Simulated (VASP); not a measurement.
Input of a VASP 6.6.1 run:

The input INCAR:

```
SYSTEM = TaMo2C3
  PREC = Accurate
  ENCUT = 520
  EDIFF = 1E-7
  ISMEAR = 0
  SIGMA = 0.1
  LREAL = .False.
  LASPH = .True.
  NELM = 60
  ALGO = Normal
  ISIF = 2
  LWAVE = .False.
  LCHARG = .True.
  GGA = PE
  LELF = .True.
  LVHAR = .True.
  NBANDS = 34
```

KPOINTS

```
regular mesh
0
Gamma
  6 6 6
  0 0 0
```

File POSCAR:

```
TaMo2C3
1.0
    2.5008457000      1.4438639400      4.6134555600
   -2.5008457000      1.4438639400      4.6134555600
    0.0000000000     -2.8877278700      4.6134555600
Ta Mo C
1 2 3
Direct
    0.8855606100      0.8855606100      0.8855606100
    0.5660089700      0.5660089700      0.5660089700
    0.3928386000      0.3928386000      0.3928386000
    0.5403961800      0.8754582400      0.5403961800
    0.5403961800      0.5403961800      0.8754582400
    0.8754582400      0.5403961800      0.5403961800
```

Potentials or basis: VASP PAW PBE potentials, release 64 (Ta_pv, Mo_sv, C).

Launch:

```bash
$ cat potpaw_PBE.64/Ta_pv/POTCAR potpaw_PBE.64/Mo_sv/POTCAR potpaw_PBE.64/C/POTCAR > POTCAR
$ mpirun -np 1 vasp_std > vasp.out
```

Problem. Predict the band gap on the k mesh.

Solution. Zero (an odd number of electrons rules out a gap without spin polarisation).

Problem. What does it give for the largest force?

Solution. 47.827 eV/Å.

Problem. Estimate the pressure.

Solution. 48.7 GPa.

Forces on the atoms (eV/Å):
```
Ta    0.000   0.000  -0.326
Mo    0.000   0.000 -47.827
Mo    0.000   0.000  -5.078
C   -14.997   8.659  17.744
C     0.000 -17.317  17.744
C    14.997   8.659  17.744
```

Caveat: atoms lie so close that the PAW spheres overlap strongly, which falsifies energies and pressures; the stress differs along the axes, from 24 to 98 GPa; spin-orbit coupling is left out, which moves the levels of the heavy elements; an odd number of electrons without spin polarisation forces a metal; a magnetic or distorted state may lie lower.

Cost: the PBE single point behind this (6 atoms in its input) took 87 s of wall time on one MPI rank of AMD EPYC 9R45 (Zen 5). The host was shared with other jobs.
